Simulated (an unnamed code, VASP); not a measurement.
## Two plane-wave programs on SiGe

```
Si Ge
1.0
     3.83764    0.00000    0.00000
    -1.91882    3.32350    0.00000
     0.00000    0.00000   21.27562
Si Ge
1 1
Direct
  0.66667 0.33333 0.54408
  0.33333 0.66667 0.51644
```

Alike in both runs: task single point; functional PBE; dispersion D3(BJ); k mesh 9 × 9 × 1; occupations gaussian, width 0.1 eV; no spin polarisation.

|  | VASP | unnamed code |
| --- | --- | --- |
| version | VASP 6.6.1 | unnamed code |
| potentials or method | VASP PAW PBE potentials, release 64 (Si, Ge_d) | scalar-relativistic, plane waves, PAW |
| plane-wave cutoff (eV) | 410 | 420 |
| valence electrons in the cell | 18 | 18 |

```csv
,VASP,unnamed code,unnamed code less VASP
gap on the k mesh at the Fermi level (eV),0.01,0.02,+0.002
least direct gap on the mesh (eV),0.01,0.02,+0.002
rms of the force components (eV/Å),0.086,0.092,+0.0065
```

Atom by atom the forces differ by 0.006 eV/Å (rms over components).

Run times:

- unnamed code: 3.4 s of wall time on 1 thread of an Arm Neoverse V2, started by `dft run input.yaml --threads 1 --pin off --max-ram 3072MiB --backend cpu --events-out ev --progress --plain --runs-dir out`.

Each run was timed once on a host shared with other jobs, which can slow it. A run may also have computed things that aren't shown. The unnamed code was a development build. These times show the scale of the cost.
